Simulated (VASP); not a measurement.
# Ca3Ti (Pm-3m) in VASP: a series of runs

Runs on Ca3Ti. Level: PBE. Tasks: relaxation of cell and atoms, single point.

Program: VASP 6.6.1. These are calculated values, not measurements. Logs are shortened: lines on timing, memory, paths and dates and some standing lists are left out, and cuts for length are marked.

## (1) The cell of the first run

It takes space group Pm-3m (No. 221, cubic). The conventional cell has a = 4.594 Å, b = 4.594 Å, c = 4.594 Å, α = 90.00°, β = 90.00°, γ = 90.00°. Ca (site symmetry 4/mmm) has 8 Ca at 3.25 Å and 4 Ti at 3.25 Å within 4.3 Å. Ti (site symmetry m-3m) has 12 Ca at 3.25 Å within 4.3 Å.

## (2) Relaxation of cell and atoms, PBE

The input, INCAR:

```
SYSTEM = Ca3Ti
  PREC = Accurate
  ENCUT = 500
  EDIFF = 1E-7
  ISMEAR = 0
  SIGMA = 0.1
  LREAL = .FALSE.
  LASPH = .TRUE.
  NELM = 120
  ALGO = Normal
  ISIF = 3
  LWAVE = .FALSE.
  LCHARG = .FALSE.
  GGA = PE
  IBRION = 2
  NSW = 90
  EDIFFG = -0.04
  GGA_COMPAT = .FALSE.
  NELMIN = 4
```

The input, KPOINTS:

```
regular mesh
0
G
  4 4 4
  0 0 0
```

The input, POSCAR:

```
Ca3Ti
1.0
    4.5935423263      0.0000000000      0.0000000000
    0.0000000000      4.5935423263      0.0000000000
    0.0000000000      0.0000000000      4.5935423263
Ca Ti
3 1
Direct
    0.0000000000      0.5000000000      0.5000000000
    0.5000000000      0.0000000000      0.5000000000
    0.5000000000      0.5000000000      0.0000000000
    0.0000000000      0.0000000000      0.0000000000
```

Potentials or basis: VASP PAW PBE potentials, release 64 (Ca_sv, Ti_sv).

Launch:

```bash
$ cat potpaw_PBE.64/Ca_sv/POTCAR potpaw_PBE.64/Ti_sv/POTCAR > POTCAR
$ mpirun -np 1 vasp_std > vasp.out
```

OUTCAR:

```text
SYSTEM = Ca3Ti
   PREC = Accurate
   ENCUT = 500
   EDIFF = 1E-7
   ISMEAR = 0
   LREAL = .FALSE.
   LASPH = .TRUE.
   NELM = 120
   ISIF = 3
   GGA = PE
   IBRION = 2
   NSW = 90
   EDIFFG = -0.04
   NELMIN = 4

 ion  position               nearest neighbor table
   1  0.000  0.500  0.500-
   2  0.500  0.000  0.500-
   3  0.500  0.500  0.000-
   4  0.000  0.000  0.000-

  LATTYP: Found a simple cubic cell.
 ALAT       =     4.5935423263

  Lattice vectors:

 A1 = (   4.5935423263,   0.0000000000,   0.0000000000)
 A2 = (   0.0000000000,   4.5935423263,   0.0000000000)
 A3 = (   0.0000000000,   0.0000000000,   4.5935423263)

Analysis of symmetry for initial positions (statically):
=====================================================================
 Subroutine PRICEL returns:
 Original cell was already a primitive cell.

 Routine SETGRP: Setting up the symmetry group for a
 simple cubic supercell.

 Subroutine GETGRP returns: Found 48 space group operations
 (whereof 48 operations were pure point group operations)
 out of a pool of 48 trial point group operations.

The static configuration has the point symmetry O_h .

Analysis of symmetry for dynamics (positions and initial velocities):
=====================================================================
 Subroutine PRICEL returns:
 Original cell was already a primitive cell.

 Routine SETGRP: Setting up the symmetry group for a
 simple cubic supercell.

 Subroutine GETGRP returns: Found 48 space group operations
 (whereof 48 operations were pure point group operations)
 out of a pool of 48 trial point group operations.

The dynamic configuration has the point symmetry O_h .

 Subroutine INISYM returns: Found 48 space group operations
 (whereof 48 operations are pure point group operations),
 and found     1 'primitive' translations

----------------------------------------------------------------------------------------

                                     Primitive cell

  volume of cell :      96.9266

  direct lattice vectors                    reciprocal lattice vectors
     4.593542326  0.000000000  0.000000000     0.217696916  0.000000000  0.000000000
     0.000000000  4.593542326  0.000000000     0.000000000  0.217696916  0.000000000
     0.000000000  0.000000000  4.593542326     0.000000000  0.000000000  0.217696916

  length of vectors
     4.593542326  4.593542326  4.593542326     0.217696916  0.217696916  0.217696916

  position of ions in fractional coordinates (direct lattice)
     0.000000000  0.500000000  0.500000000
     0.500000000  0.000000000  0.500000000
     0.500000000  0.500000000  0.000000000
     0.000000000  0.000000000  0.000000000

  ion indices of the primitive-cell ions
   primitive index   ion index
                 1           1
                 2           2
                 3           3
                 4           4

----------------------------------------------------------------------------------------

 KPOINTS: regular mesh

Automatic generation of k-mesh.
 Grid dimensions read from file:
 generate k-points for:    4    4    4

 Generating k-lattice:

  Cartesian coordinates                     Fractional coordinates (reciprocal lattice)
     0.054424229  0.000000000  0.000000000     0.250000000  0.000000000  0.000000000
     0.000000000  0.054424229  0.000000000     0.000000000  0.250000000  0.000000000
     0.000000000  0.000000000  0.054424229     0.000000000  0.000000000  0.250000000

  Length of vectors
     0.054424229  0.054424229  0.054424229

  Shift w.r.t. Gamma in fractional coordinates (k-lattice)
     0.000000000  0.000000000  0.000000000

 Subroutine IBZKPT returns following result:
 ===========================================

 Found     10 irreducible k-points:

 Following reciprocal coordinates:
            Coordinates               Weight
  0.000000  0.000000  0.000000      1.000000
  0.250000  0.000000  0.000000      6.000000
  0.500000  0.000000  0.000000      3.000000
  0.250000  0.250000  0.000000     12.000000
  0.500000  0.250000  0.000000     12.000000
  0.500000  0.500000  0.000000      3.000000
  0.250000  0.250000  0.250000      8.000000
  0.500000  0.250000  0.250000     12.000000
  0.500000  0.500000  0.250000      6.000000
  0.500000  0.500000  0.500000      1.000000
   k-points           NKPTS =     10   k-points in BZ     NKDIM =     10   number of bands    NBANDS=     25
   number of dos      NEDOS =    301   number of ions     NIONS =      4
   total plane-waves  NPLWV =  46656
   dimension x,y,z NGX =    36 NGY =   36 NGZ =   36
   dimension x,y,z NGXF=    72 NGYF=   72 NGZF=   72
   ions per type =               3   1
   NGX,Y,Z   is equivalent  to a cutoff of  13.03, 13.03, 13.03 a.u.
   NGXF,Y,Z  is equivalent  to a cutoff of  26.06, 26.06, 26.06 a.u.
 SYSTEM =  Ca3Ti
   PREC   = accura    normal or accurate (medium, high low for compatibility)
   ISTART =      0    job   : 0-new  1-cont  2-samecut
   ICHARG =      2    charge: 1-file 2-atom 10-const
   ISPIN  =      1    spin polarized calculation?
   LNONCOLLINEAR =      F non collinear calculations
   LSORBIT =      F    spin-orbit coupling
   LASPH  =      T    aspherical Exc in radial PAW
   ENCUT  =  500.0 eV  36.75 Ry    6.06 a.u.   8.38  8.38  8.38*2*pi/ulx,y,z
   NELM   =    120;   NELMIN=  4; NELMDL= -5     # of ELM steps
   EDIFF  = 0.1E-06   stopping-criterion for ELM
   LREAL  =      F    real-space projection
   EDIFFG = -.4E-01   stopping-criterion for IOM
   NSW    =     90    number of steps for IOM
   IBRION =      2    ionic relax: 0-MD 1-quasi-New 2-CG
   NFREE  =      1    steps in history (QN), initial steepest desc. (CG)
   ISIF   =      3    stress and relaxation
   ISYM   =      2    0-nonsym 1-usesym 2-fastsym
   POTIM  = 0.5000    time-step for ionic-motion
   TEBEG  =    0.0;   TEEND  =   0.0 temperature during run
   PSTRESS=    0.0 pullay stress
   NELECT =      42.0000    total number of electrons
   NUPDOWN=      -1.0000    fix difference up-down
   EMIN   =  10.00;   EMAX   =-10.00  energy-range for DOS
   EFERMI =   0.00;   METHOD = LEGACY
   ISMEAR =     0;   SIGMA  =   0.10  broadening in eV -4-tet -1-fermi 0-gaus
   EFERMI_NEDOS =   21; number of points for ismear=-14 and -15
   IALGO  =     38    algorithm
   IMIX   =      4    mixing-type and parameters
     AMIX     =   0.40;   BMIX     =  1.00
     AMIX_MAG =   1.60;   BMIX_MAG =  1.00
  volume/ion in A,a.u.               =      24.23       163.52
  Fermi-wavevector in a.u.,A,eV,Ry     =   1.238826  2.341041 20.880713  1.534689
  Thomas-Fermi vector in A             =   2.373335
   LORBIT       =      0    0 simple, 1 ext, 2 COOP (PROOUT), +10 PAW based schemes
   GGA     = PE    functional components
   LHFCALC =     F    Hartree Fock is set to
   AEXX    =    0.0000 exact exchange contribution
   IVDW    =     0    specifies the selected vdW correction
   LEPSILON=     F    determine dielectric tensor
   LRPA    =     F    only Hartree local field effects (RPA)
 conjugate gradient relaxation of ions
 non-spin polarized calculation
 Gauss-broadening in eV      SIGMA  =   0.10
  energy-cutoff  :      500.00
  volume of cell :       96.93
 maximum number of plane-waves:      2517
 NGX is ok and might be reduce to    36

--------------------------------------- Ionic step        1  -------------------------------------------

 number of electron      42.0000009 magnetization

 Free energy of the ion-electron system (eV)
  ---------------------------------------------------
  ext. energy  EPLUGINS =         0.00000000
  ---------------------------------------------------
  free energy    TOTEN  =       -10.38946980 eV

  energy without entropy =      -10.35198918  energy(sigma->0) =      -10.37072949

 E-fermi :   4.6919     XC(G=0):  -9.7402

 val. band max:        4.6666965304   @ k =   0.2500   0.2500   0.0000
 cond. band min:       4.7706963438   @ k =   0.2500   0.2500   0.0000
 fundamental gap:      0.1039998134
 Fermi energy:         4.6919459931

 k-point     1 :       0.0000    0.0000    0.0000
  band No.  band energies     occupation
      1     -52.2093      2.00000
      2     -35.9035      2.00000
      3     -35.7551      2.00000
      4     -35.7551      2.00000
      5     -28.4753      2.00000
      6     -28.4753      2.00000
[... 17 lines left out ...]
     24       7.0058      0.00000
     25       7.0059      0.00000
[... 348 lines left out ...]
 POSITION                                       TOTAL-FORCE (eV/Angst)
 -----------------------------------------------------------------------------------
     -0.00000      2.56855      2.56855        -0.000000     -0.000000      0.000000
      2.56855      0.00000      2.56855        -0.000000     -0.000000      0.000000
      2.56855      2.56855      0.00000         0.000000      0.000000      0.000000
      0.00000      0.00000      0.00000         0.000000      0.000000      0.000000
 -----------------------------------------------------------------------------------
    total drift:                                0.000000      0.000000      0.000000

  FREE ENERGIE OF THE ION-ELECTRON SYSTEM (eV)
  ---------------------------------------------------
  free  energy   TOTEN  =       -11.5409932247 eV

  energy  without entropy=      -11.4691437935  energy(sigma->0) =      -11.50506851

--------------------------------------- Ionic step        4  -------------------------------------------

 number of electron      41.9999977 magnetization

 Free energy of the ion-electron system (eV)
  ---------------------------------------------------
  ext. energy  EPLUGINS =         0.00000000
  ---------------------------------------------------
  free energy    TOTEN  =       -11.54405128 eV

  energy without entropy =      -11.47406425  energy(sigma->0) =      -11.50905776

 E-fermi :   2.9386     XC(G=0):  -8.5472

 val. band max:        2.9052895823   @ k =   0.5000   0.2500   0.2500
 cond. band min:       2.9545672147   @ k =   0.2500   0.0000   0.0000
 fundamental gap:      0.0492776324
 Fermi energy:         2.9386389029

 k-point     1 :       0.0000    0.0000    0.0000
  band No.  band energies     occupation
      1     -54.5092      2.00000
      2     -38.3945      2.00000
      3     -38.3551      2.00000
      4     -38.3551      2.00000
      5     -30.7554      2.00000
      6     -30.7554      2.00000
[... 17 lines left out ...]
     24       4.4064      0.00000
     25       4.4064      0.00000
[... 272 lines left out ...]
 POSITION                                       TOTAL-FORCE (eV/Angst)
 -----------------------------------------------------------------------------------
     -0.00000      2.55449      2.55449        -0.000000      0.000000      0.000000
      2.55449      0.00000      2.55449        -0.000000     -0.000000      0.000000
      2.55449      2.55449      0.00000         0.000000      0.000000      0.000000
      0.00000      0.00000      0.00000         0.000000      0.000000      0.000000
 -----------------------------------------------------------------------------------
    total drift:                                0.000000      0.000000      0.000000

  FREE ENERGIE OF THE ION-ELECTRON SYSTEM (eV)
  ---------------------------------------------------
  free  energy   TOTEN  =       -11.5440512765 eV

  energy  without entropy=      -11.4740642532  energy(sigma->0) =      -11.50905776

 reached required accuracy - stopping structural energy minimisation
```

Wall time 3.4 min (1 thread of Intel Xeon (Emerald Rapids), shared host); peak memory 0.22 GiB.

Results:

| Property | Result |
| --- | --- |
| Free energy | -11.5441 eV |
| Relaxed volume | 33.34 Å³/atom |
| Relaxed cell | a = 5.109 Å, b = 5.109 Å, c = 5.109 Å, α = 90.00°, β = 90.00°, γ = 90.00° |
| Space group after relaxing (to 0.1 Å) | Pm-3m (No. 221) |
| Energy gained by relaxing | 288.6 meV/atom |
| Ionic steps | 4 |
| Pressure after relaxing | 0.0 GPa |
| Band gap on the k mesh | zero (bands 21 and 22 overlap by 0.25 eV) |

Step by step:
```
step  energy change (eV)  largest force (eV/Å)  pressure (GPa)  volume (Å³)
   1              0.0000                0.0000           12.86        96.93
   2             -1.1298                0.0000            1.28       126.85
   3             -1.1515                0.0000           -0.40       135.57
   4             -1.1546                0.0000           -0.02       133.35
```

Final structure:
```cif
data_structure
_symmetry_space_group_name_H-M 'P 1'
_symmetry_Int_Tables_number 1
_cell_length_a 5.1090
_cell_length_b 5.1090
_cell_length_c 5.1090
_cell_angle_alpha 90.000
_cell_angle_beta 90.000
_cell_angle_gamma 90.000
_cell_volume 133.35
loop_
_atom_site_label
_atom_site_type_symbol
_atom_site_fract_x
_atom_site_fract_y
_atom_site_fract_z
_atom_site_occupancy
Ca1 Ca 0.00000 0.50000 0.50000 1
Ca2 Ca 0.50000 0.00000 0.50000 1
Ca3 Ca 0.50000 0.50000 0.00000 1
Ti1 Ti 0.00000 0.00000 0.00000 1
```

Caveat: the volume moved by over 15 % at a fixed basis, so the end points are rough.

## (3) Single point, PBE

This run uses another cell than the first one, of 32.89 Å³/atom.

The input, INCAR:

```
SYSTEM = Ca3Ti
ALGO = Normal
EDIFF = 1E-6
ENCUT = 500
GGA = PE
GGA_COMPAT = .FALSE.
ISIF = 2
ISMEAR = 0
LASPH = .TRUE.
LCHARG = .FALSE.
LREAL = .FALSE.
LWAVE = .FALSE.
NBANDS = 29
NELM = 120
PREC = Accurate
SIGMA = 0.1
```

The input, KPOINTS:

```
k-points
0
G
  4 4 4
  0 0 0
```

The input, POSCAR:

```
Ca3Ti
1.0
    5.0860596523      0.0000000000      0.0000000000
    0.0000000000      5.0860596523      0.0000000000
    0.0000000000      0.0000000000      5.0860596523
Ca Ti
3 1
Direct
    0.0000000000      0.5000000000      0.5000000000
    0.5000000000      0.0000000000      0.5000000000
    0.5000000000      0.5000000000      0.0000000000
    0.0000000000      0.0000000000      0.0000000000
```

Potentials or basis: VASP PAW PBE potentials, release 64 (Ca_sv, Ti_sv).

Launch:

```bash
$ cat potpaw_PBE.64/Ca_sv/POTCAR potpaw_PBE.64/Ti_sv/POTCAR > POTCAR
$ mpirun -np 1 vasp_std > vasp.out
```

Run time: 62 s. Hardware: 1 thread of Intel Xeon (Emerald Rapids), shared host; peak memory 0.25 GiB.

Results (log left out):

```
Free energy            : -11.5612 eV
Pressure               : 0.4 GPa
Band gap on the k mesh : zero (bands 21 and 22 overlap by 0.26 eV)
```

Levels at points of the mesh, in eV from the Fermi level:
```
           k point  band 17  band 18  band 19  band 20  band 21  band 22  band 23  band 24
(0.00, 0.00, 0.00)    -4.41    -0.86    -0.86    -0.85    -0.12    -0.12    -0.12     1.50
(0.50, 0.00, 0.00)    -2.94    -2.71    -0.38     0.08     0.08     0.10     0.17     0.65
(0.50, 0.50, 0.00)    -1.83    -1.45    -1.39    -1.39     0.15     0.15     0.29     0.61
(0.50, 0.50, 0.50)    -1.53    -1.12    -1.12    -1.12     0.11     0.11     0.11     0.24
```

The gap in the log of VASP goes by the Fermi energy; the results here count the filled bands.